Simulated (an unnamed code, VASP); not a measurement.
**Ta: VASP beside the unnamed code**

```xyz
3
Lattice="3.2793 0.0000 0.0000 0.0000 3.2793 0.0000 -1.6397 -1.6397 4.9295" Properties=species:S:1:pos:R:3 pbc="T T T"
Ta    0.0000    0.0000    0.0000
Ta    0.0000    0.0000    3.2863
Ta    1.6397    1.6397    1.6432
```

Alike in both runs: functional PBEsol; k mesh 14 × 14 × 14; occupations gaussian, width 0.1 eV; no spin polarisation.

The unnamed code relaxed the structure, and its values are those at the end. VASP's run is a single point on that final structure, the one shown.

```csv
,VASP,unnamed code
version,VASP 6.6.1,unnamed code
potentials or method,"VASP PAW PBE potentials, release 64 (Ta_pv)","scalar-relativistic, plane waves, PAW"
plane-wave cutoff (eV),500,420
valence electrons in the cell,33,39
```

```csv
,VASP,unnamed code,unnamed code less VASP
gap on the k mesh at the Fermi level (eV),none,none,-
pressure (GPa),0.2,0.0,-0.18
```

VASP's potentials were made for PBE, not for PBEsol. A gap of «none» marks a metal or a gap that the smearing closes. VASP's potentials hold 33 valence electrons a cell and the unnamed code's 39, so a difference there can come from the potentials and not from the codes.

Neither program's run includes spin-orbit coupling.

How long it took:

- unnamed code: 53 s of wall time on 1 thread of an Arm Neoverse V2, started by `dft run input.yaml --threads 1 --pin off --max-ram 2560MiB --backend cpu --events-out ev --progress --plain --runs-dir out`.

Each time is that of a single run on a shared host, so it is rough. The unnamed code's time covers its whole relaxation, of 4 steps. The unnamed code was a development build.
